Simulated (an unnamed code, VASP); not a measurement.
# In2B: VASP beside the unnamed code

POSCAR

```
In2B
1.0
    0.0000000000      3.8119881224      3.8119881224
    3.8119881224      0.0000000000      3.8119881224
    3.8119881224      3.8119881224      0.0000000000
In B
4 2
Direct
    0.6250000000      0.6250000000      0.6250000000
    0.1250000000      0.6250000000      0.6250000000
    0.6250000000      0.6250000000      0.1250000000
    0.6250000000      0.1250000000      0.6250000000
    0.0000000000      0.0000000000      0.0000000000
    0.2500000000      0.2500000000      0.2500000000
```

Contents of INCAR.step1:

```
SYSTEM = In2B
PREC     = Accurate       ! precision mode
ENCUT    = 600            ! plane-wave cutoff, eV
ISMEAR   = 0              ! smearing method
SIGMA    = 0.1            ! smearing width, eV
LREAL    = .FALSE.        ! projectors in reciprocal space
LASPH    = .TRUE.         ! aspherical terms in the spheres
NELM     = 100            ! most SCF steps
GGA      = PE             ! functional
ALGO     = Normal         ! electronic algorithm
EDIFF    = 1E-4           ! SCF threshold, eV
LWAVE    = .TRUE.         ! write WAVECAR
LCHARG   = .FALSE.        ! write CHGCAR
```

INCAR.step2

```
SYSTEM = In2B
PREC     = Accurate       ! precision mode
ENCUT    = 600            ! plane-wave cutoff, eV
EDIFF    = 1E-6           ! SCF threshold, eV
ISMEAR   = 0              ! smearing method
SIGMA    = 0.1            ! smearing width, eV
LREAL    = .FALSE.        ! projectors in reciprocal space
LASPH    = .TRUE.         ! aspherical terms in the spheres
NELM     = 100            ! most SCF steps
ALGO     = Normal         ! electronic algorithm
ISIF     = 3              ! what is computed and relaxed
LWAVE    = .FALSE.        ! write WAVECAR
LCHARG   = .FALSE.        ! write CHGCAR
METAGGA  = R2SCAN         ! meta-GGA
LMIXTAU  = .TRUE.       
IBRION   = 2              ! ionic algorithm
NSW      = 90             ! ionic steps
EDIFFG   = -0.04          ! ionic threshold
ISTART   = 1
```

KPOINTS

```
regular mesh
0
G
  4 4 4
  0 0 0
```

Input for the unnamed code:

```yaml
crystal:
  lattice:
    - [0.0, 3.8119881224, 3.8119881224]
    - [3.8119881224, 0.0, 3.8119881224]
    - [3.8119881224, 3.8119881224, 0.0]
  atoms:
    - { symbol: In, position: [0.625, 0.625, 0.625] }
    - { symbol: In, position: [0.125, 0.625, 0.625] }
    - { symbol: In, position: [0.625, 0.625, 0.125] }
    - { symbol: In, position: [0.625, 0.125, 0.625] }
    - { symbol: B, position: [0.0, 0.0, 0.0] }
    - { symbol: B, position: [0.25, 0.25, 0.25] }
basis:
  ecutwfc: 500
kpoints:
  mp_grid: { grid: [4, 4, 4] }
hamiltonian:
  xc: r2scan
scf:
  occupations: { method: gaussian, width: 0.1 }
  lower_state_search: "off"
output:
  forces: true
  stress: true
  eigenvalues: true
relax:
  adjacent_minimum: "off"
  f_tol: 0.04
  max_steps: 70
  cell: { stress_tol: 0.4 }
```

Alike in both runs: task relaxation of cell and atoms; functional r2SCAN; k mesh 4 × 4 × 4; occupations gaussian, width 0.1 eV; no spin polarisation.

```csv
,VASP,unnamed code
version,VASP 6.6.1,unnamed code
potentials or method,"VASP PAW PBE potentials, release 64 (In_d, B), cutoff 600 eV","scalar-relativistic, plane waves, PAW"
valence electrons in the cell,58,58
```

```tsv
	VASP	unnamed code	unnamed code less VASP
gap on the k mesh at the Fermi level, each at its own relaxed structure (eV)	none	none	-
relaxed volume (Å³/atom)	23.61	23.52	-0.091
relaxed length of the cell vector where the two differ most in proportion (Å)	5.852	5.844	-0.0075
```

VASP's potentials were made for PBE, not for r2SCAN. A gap of «none» marks a metal or a gap that the smearing closes.

Noted on VASP's run: the volume moved by over 15 %.

Time and hardware:

|  | VASP | unnamed code |
| --- | --- | --- |
| wall time | not given | 44 s |
| run on | 1 core | 1 thread |
| processor | virtual AMD Turin | Intel Xeon Platinum 8259CL (Skylake/Cascade Lake) |
| launch command | `mpirun -np 1 vasp_std > vasp.out` | `dft run input.yaml --threads 1 --pin off --max-ram 2560MiB --backend cpu --events-out ev --progress --plain --runs-dir out` |

Each run was timed once on a shared host, so it is rough. The unnamed code's time covers its whole relaxation, of 5 steps. The unnamed code was a development build. These times show the scale of the cost.
